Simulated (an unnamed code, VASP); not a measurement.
**One calculation of Si3GeO8, two programs**

```
CELL_PARAMETERS angstrom
5.36514 0.00000 0.00000
0.00000 5.36514 0.00000
0.00000 0.00000 7.60150
ATOMIC_POSITIONS crystal
Si 0.00000 0.00000 0.00000
Si 0.50000 0.00000 0.23945
Si 0.00000 0.50000 0.76055
Ge 0.50000 0.50000 0.50000
O 0.74941 0.00000 0.11913
O 0.24322 0.50000 0.63639
O 0.50000 0.24322 0.36361
O 0.00000 0.74941 0.88087
O 0.50000 0.75678 0.36361
O 0.00000 0.25059 0.88087
O 0.25059 0.00000 0.11913
O 0.75678 0.50000 0.63639
```

Alike in both runs: task relaxation of cell and atoms; functional PBE; k mesh 4 × 4 × 4; occupations gaussian, width 0.02 eV; no spin polarisation.

|  | VASP | unnamed code |
| --- | --- | --- |
| version | VASP 6.6.1 | unnamed code |
| potentials or method | VASP PAW PBE potentials, release 64 (Si, Ge_d, O) | scalar-relativistic, plane waves, PAW |
| plane-wave cutoff (eV) | 600 | 420 |
| valence electrons in the cell | 74 | 74 |

```csv
,VASP,unnamed code,unnamed code less VASP
"gap on the k mesh at the Fermi level, each at its own relaxed structure (eV)",4.64,4.61,-0.036
relaxed volume (Å³/atom),18.20,18.24,+0.043
relaxed length of the cell vector where the two differ most in proportion (Å),5.357,5.361,+0.0043
```

The unnamed code's warnings: xc potential rough in thin density.

How long it took:

|  | VASP | unnamed code |
| --- | --- | --- |
| wall time | not given | 29 s |
| run on | 1 core | 1 thread |
| processor | Intel Xeon 8259CL | AMD EPYC 9R45 (Zen 5) |
| launch command | `mpirun -np 1 vasp_std > vasp.out` | `dft run input.yaml --threads 1 --pin off --max-ram 2560MiB --backend cpu --events-out ev --progress --plain --runs-dir out` |

Each run was timed once on a host shared with other jobs, which can slow it. The unnamed code's time covers its whole relaxation, of 4 steps. The unnamed code was a development build. These times show the scale of the cost.
